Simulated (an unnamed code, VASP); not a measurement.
## One calculation of Ga3BAs4, two programs

INCAR

```
SYSTEM = Ga3BAs4
PREC     = Accurate       ! precision mode
ENCUT    = 520            ! plane-wave cutoff, eV
EDIFF    = 1E-6           ! SCF threshold, eV
ISMEAR   = -1             ! smearing method
SIGMA    = 0.02           ! smearing width, eV
LREAL    = .False.        ! projectors in reciprocal space
LASPH    = .True.         ! aspherical terms in the spheres
NELM     = 150            ! most SCF steps
ALGO     = Normal         ! electronic algorithm
ISIF     = 2              ! what is computed and relaxed
LWAVE    = .False.        ! write WAVECAR
LCHARG   = .True.         ! write CHGCAR
LNONCOLLINEAR= .True.         ! non-collinear magnetism
MAGMOM   = 0 0 0 0 0 0 0 0 0 0 0 0 0 0 0 0 0 0 0 0 0 0 0 0 ! initial moments
LORBIT   = 11             ! projections on sites
LSORBIT  = .True.         ! spin-orbit coupling
GGA_COMPAT= .False.      
LORBMOM  = .True.       
GGA      = PE             ! functional
LVHAR    = .True.       
NBANDS   = 80             ! bands
KPAR     = 2
```

File KPOINTS:

```
Automatic mesh
0
Gamma
  6 4 4
  0 0 0
```

File POSCAR:

```
Ga3BAs4
1.0
    3.8536563596      0.0000000000      0.0000000000
    0.0000000000      3.8575440230      5.4810141106
    0.0000000000     -3.8575440230      5.4810141106
B Ga As
1 3 4
Direct
    0.0000000000     -0.0028238372     -0.0028238372
    0.5000000000      0.0001522162      0.5011062127
    0.5000000000      0.5011062127      0.0001522162
    0.0000000000      0.4987147692      0.4987147692
    0.5000000000      0.1081370030      0.1081370030
    0.0000000000      0.1136068004      0.6566694194
    0.0000000000      0.6566694194      0.1136068004
    0.5000000000      0.6244374163      0.6244374163
```

Input for the unnamed code:

```yaml
crystal:
  lattice:
    - [3.8536563596, 0.0, 0.0]
    - [0.0, 3.857544023, 5.4810141106]
    - [0.0, -3.857544023, 5.4810141106]
  atoms:
    - { symbol: B, position: [0.0, -0.0028238372, -0.0028238372] }
    - { symbol: Ga, position: [0.5, 0.0001522162, 0.5011062127] }
    - { symbol: Ga, position: [0.5, 0.5011062127, 0.0001522162] }
    - { symbol: Ga, position: [0.0, 0.4987147692, 0.4987147692] }
    - { symbol: As, position: [0.5, 0.108137003, 0.108137003] }
    - { symbol: As, position: [0.0, 0.1136068004, 0.6566694194] }
    - { symbol: As, position: [0.0, 0.6566694194, 0.1136068004] }
    - { symbol: As, position: [0.5, 0.6244374163, 0.6244374163] }
kpoints:
  mp_grid: { grid: [6, 4, 4] }
  band_path:
    path:
      - [0.0, 0.0, 0.0]
      - [0.0, 0.5, 0.5]
      - [0.0, 0.626165986, 0.373834014]
      - [0.0, 0.373834014, -0.373834014]
      - [0.5, 0.0, 0.0]
      - [0.5, 0.373834014, -0.373834014]
      - [0.5, 0.626165986, 0.373834014]
      - [0.5, 0.5, 0.5]
      - [0.0, 0.5, 0.0]
    npoints: 1
hamiltonian:
  xc: pbe
scf:
  occupations: { method: fermi_dirac, width: 0.02 }
  n_extra_bands: 12
magnetization:
  noncollinear: true
  spin_orbit: true
output:
  forces: true
  stress: true
  eigenvalues: true
```

Alike in both runs: task single point; functional PBE; k mesh 6 × 4 × 4; occupations fermi-dirac, width 0.02 eV; non-collinear spin, spin-orbit coupling.

```csv
,VASP,unnamed code
version,VASP 6.6.1,unnamed code
potentials or method,"VASP PAW PBE potentials, release 64 (B, Ga_d, As)","plane waves, PAW"
plane-wave cutoff (eV),520,420
valence electrons in the cell,62,102
```

```csv
,VASP,unnamed code,unnamed code less VASP
pressure (GPa),2.9,2.6,-0.23
"traceless stress, the component that is largest in VASP (GPa)",-0.05,-0.03,+0.020
rms of the force components (eV/Å),0.074,0.075,+0.0006
```

Atom by atom the forces differ by 0.006 eV/Å (rms over components). VASP's potentials hold 62 valence electrons a cell and the unnamed code's 102, so a difference there can come from the potentials and not from the codes.

Time and hardware:

|  | unnamed code | VASP |
| --- | --- | --- |
| wall time | 107 s | not given |
| run on | 4 threads | 2 cores (one MPI rank each) |
| processor | Intel Xeon at 2.5 GHz (Skylake/Cascade Lake) | AMD EPYC 9R45 (Zen 5) |
| launch command | `dft run input.yaml --threads 4 --pin off --max-ram 6451MiB --backend cpu --events-out ev --progress --plain --runs-dir out` | `mpirun -np 2 vasp_ncl > vasp.out` |

Each time is that of a single run on a host shared with other jobs, which can slow it. A time includes anything else that the run computed. The unnamed code was a development build.
